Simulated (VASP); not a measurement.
MgAsIr3, 5 atoms in the cell. It takes space group Pm-3m (No. 221, cubic). The conventional cell has a = 4.562 Å, b = 4.562 Å, c = 4.562 Å, α = 90.00°, β = 90.00°, γ = 90.00°. Within 4.2 Å of Mg (site symmetry m-3m) lie 12 Ir at 3.23 Å and 8 As at 3.95 Å. As (site symmetry m-3m) has 6 Ir at 2.28 Å within 3.0 Å. Ir (site symmetry 4/mmm) has 2 As at 2.28 Å within 3.0 Å. The cell was generated, and may not be a known phase.

```yaml
Program: VASP 6.6.1
Task: single point
Functional: PBE
Potentials_or_basis: VASP PAW PBE potentials, release 64 (Mg, As, Ir)
Cutoff: 600 eV
k_mesh: 4 × 4 × 4
Occupations: gaussian, width 0.1 eV
Spin: collinear spin
Starting_moments: "[0.0, 0.0, 1.0, 1.0, 1.0] μB"
Dipole_correction: no
Further_INCAR_settings: ALGO = Normal; EDIFF = 1e-06; NBANDS = 29
```

Potentials or basis: VASP PAW PBE potentials, release 64 (Mg, As, Ir).

The run is started by

```console
$ cat potpaw_PBE.64/Mg/POTCAR potpaw_PBE.64/As/POTCAR potpaw_PBE.64/Ir/POTCAR > POTCAR
$ mpirun -np 1 vasp_std > vasp.out
```

Hardware: 1 thread of Intel Xeon 8481C (shared host).

Q: How long does it take, and how much memory?

A: It took 38 s on 1 thread of Intel Xeon 8481C, with other jobs on the host, peak memory 0.27 GiB. Counts: scf iterations 14, k points 10.
